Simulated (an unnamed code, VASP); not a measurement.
Cs2NaWCl6 in VASP and in the unnamed code

```
Cs W Cl Na
1.0
     0.00000    5.26994    5.26994
     5.26994    0.00000    5.26994
     5.26994    5.26994    0.00000
Cs W Cl Na
2 1 6 1
Direct
  0.75000 0.75000 0.75000
  0.25000 0.25000 0.25000
  0.50000 0.50000 0.50000
  0.26496 0.73504 0.73504
  0.73504 0.26496 0.73504
  0.73504 0.26496 0.26496
  0.26496 0.73504 0.26496
  0.73504 0.73504 0.26496
  0.26496 0.26496 0.73504
  0.00000 0.00000 0.00000
```

Alike in both runs: task single point; functional PBE; k mesh 6 × 6 × 6; no spin polarisation.

```csv
,VASP,unnamed code
version,VASP 6.6.1,unnamed code
potentials or method,"VASP PAW PBE potentials, release 64 (Cs_sv, W_sv, Cl, Na_pv), cutoff 500 eV",PAW plane waves
occupations,"methfessel-paxton of order 1, width 0.1489 eV","cold, width 0.1489 eV"
valence electrons in the cell,81,83
```

```csv
,VASP,unnamed code,unnamed code less VASP
pressure (GPa),-1.0,-0.9,+0.03
rms of the force components (eV/Å),0.188,0.192,+0.0043
```

Atom by atom the forces differ by 0.004 eV/Å (rms over components). VASP's potentials hold 81 valence electrons a cell and the unnamed code's 83, so a difference there can come from the potentials and not from the codes.

Spin-orbit coupling is off throughout.
